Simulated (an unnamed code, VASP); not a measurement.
## TaN: VASP beside the unnamed code

```xyz
2
Lattice="0.0000 2.1950 2.1950 2.1950 0.0000 2.1950 2.1950 2.1950 0.0000" Properties=species:S:1:pos:R:3 pbc="T T T"
Ta    0.0000    0.0000    0.0000
N     2.1950    2.1950    2.1950
```

Alike in both runs: task single point; functional LDA; k mesh 8 × 8 × 8; occupations gaussian, width 0.1 eV; no spin polarisation.

```csv
,VASP,unnamed code
version,VASP 6.6.1,unnamed code
potentials or method,"VASP PAW LDA potentials, release 64 (Ta_pv, N), cutoff 600 eV","scalar-relativistic, plane waves, PAW"
valence electrons in the cell,16,18
```

The unnamed code gave:

* gap on the k mesh at the Fermi level (eV): none
* pressure (GPa): -10.1

**Question.** Which values does VASP return?

**Answer.** gap on the k mesh at the Fermi level (eV): none; pressure (GPa): -8.1.

LDA's correlation is that of Perdew and Zunger in VASP and of Perdew and Wang (1992) in the unnamed code. A gap of «none» marks a metal or a gap that the smearing closes. VASP's potentials hold 16 valence electrons a cell and the unnamed code's 18, so a difference there can come from the potentials and not from the codes.

Spin-orbit coupling is off throughout.

Time and hardware:

- unnamed code: 0.42 s of wall time on 4 threads of an AMD EPYC 7R13 (Zen 3), started by `dft run input.yaml --threads 4 --pin off --max-ram 66560MiB --backend cpu --events-out ev --progress --plain --runs-dir out`.

Each time is that of a single run on a host shared with other jobs, which can slow it. A time includes anything else that the run computed. The unnamed code was a development build.
